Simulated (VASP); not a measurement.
A run of VASP 6.6.1 is set up as follows.

File INCAR:

```
SYSTEM = AlN
  ALGO = Normal
  EDIFF = 1E-6
  ENCUT = 520
  GGA = PE
  ISIF = 2
  ISMEAR = 0
  LASPH = .True.
  LCHARG = .False.
  LREAL = .False.
  LWAVE = .False.
  NBANDS = 16
  NELM = 60
  PREC = Accurate
  SIGMA = 0.1
```

KPOINTS

```
k-points
0
Gamma
  6 6 6
  0 0 0
```

Contents of POSCAR:

```
AlN
1.0
    2.0821799000      1.2021471300      4.0819962900
   -2.0821799000      1.2021471300      4.0819962900
    0.0000000000     -2.4042942600      4.0819962900
Al N
2 2
Direct
    0.3391568400      0.3391568400      0.3391568400
    0.4781746300      0.4781746300      0.4781746300
    0.6884493600      0.6884493600      0.6884493600
    0.0245620200      0.0245620200      0.0245620200
```

Potentials or basis: VASP PAW PBE potentials, release 64 (Al, N).

Run with:

```sh
$ cat potpaw_PBE.64/Al/POTCAR potpaw_PBE.64/N/POTCAR > POTCAR
$ mpirun -np 1 vasp_std > vasp.out
```

Estimate the pressure.

11.5 GPa.

Predict the largest force.

21.842 eV/Å.

Estimate the band gap on the k mesh.

zero (bands 8 and 9 overlap by 0.51 eV).

Forces in eV/Å, atoms in the order of the input:
```
Al    0.000   0.000 -20.279
Al    0.000   0.000  21.842
N     0.000   0.000  -1.887
N     0.000   0.000   0.324
```

Caveat: the stress differs along the axes, from -21 to 76 GPa; semilocal functionals underestimate gaps, and a narrow one can read as zero; forces of over 1 eV/Å act on the atoms, so gaps and moduli don't describe the material at rest.

Cost: the PBE single point behind this (4 atoms in its input) took 25 s on one MPI rank of Intel Xeon 6975P-C (Granite Rapids). The host was shared, so the time is rough.
